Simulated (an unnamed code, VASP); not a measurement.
## Ga in VASP and in the unnamed code

The input INCAR:

```
ALGO = Normal
EDIFF = 1E-6
ENCUT = 500
GGA = LIBXC
GGA_COMPAT = False
ISIF = 2
ISMEAR = 0
ISPIN = 2
LASPH = True
LCHARG = False
LIBXC1 = GGA_X_PBE_R
LIBXC2 = LDA_C_PW
LORBIT = 11
LREAL = False
LWAVE = False
MAGMOM = 0.5
NBANDS = 16
NELM = 200
PREC = Accurate
SIGMA = 0.1
```

File KPOINTS:

```
k-points
0
Gamma
  13 13 13
```

The input POSCAR:

```
Ga
1.0
   -1.3935671902      1.3935671902      2.3265304007
    1.3935671902     -1.3935671902      2.3265304007
    1.3935671902      1.3935671902     -2.3265304007
Ga
1
Direct
    0.0000000000      0.0000000000      0.0000000000
```

input.yaml

```yaml
crystal:
  lattice:
    - [-1.3935671902, 1.3935671902, 2.3265304007]
    - [1.3935671902, -1.3935671902, 2.3265304007]
    - [1.3935671902, 1.3935671902, -2.3265304007]
  atoms:
    - { symbol: Ga, position: [0.0, 0.0, 0.0], spin: 0.5 }
kpoints:
  mp_grid: { grid: [13, 13, 13] }
scf:
  occupations: { method: gaussian, width: 0.1 }
hamiltonian:
  xc: { exchange: revpbe, correlation: lda }
  pseudopotentials: { kind: all_electron, lapw: { basis_error: 0.001 } }
magnetization:
  spin_polarized: true
output:
  forces: true
  stress: true
  eigenvalues: true
```

Change from the starting cell: volume scaled by 1.02.

Alike in both runs: task single point; functional revpbe exchange, lda correlation; k mesh 13 × 13 × 13; occupations gaussian, width 0.1 eV; collinear spin.

|  | VASP | unnamed code |
| --- | --- | --- |
| version | VASP 6.6.1 | unnamed code |
| potentials or method | VASP PAW PBE potentials, release 64 (Ga_d), cutoff 500 eV | all-electron LAPW, scalar-relativistic |

```csv
,VASP,unnamed code,unnamed code less VASP
gap on the k mesh at the Fermi level (eV),none,none,-
pressure (GPa),12.0,12.0,-0.01
"traceless stress, the component that is largest in VASP (GPa)",-0.10,-0.06,+0.039
net moment per atom (μB),0.00,0.00,0.000
```

VASP's potentials were made for PBE, not for revpbe exchange, lda correlation. A gap of «none» marks a metal or a gap that the smearing closes. The unnamed code ran all-electron here, and VASP with PAW potentials.

Run times:

- unnamed code: 68 s of wall time on 1 thread of an Arm Neoverse N1, started by `dft run input.yaml --threads 1 --pin off --max-ram 2560MiB --backend cpu --events-out ev --progress --plain --runs-dir out`.

Each run was timed once on a shared host, so it is rough. A time includes anything else that the run computed. The unnamed code was a development build. These times show the scale of the cost.
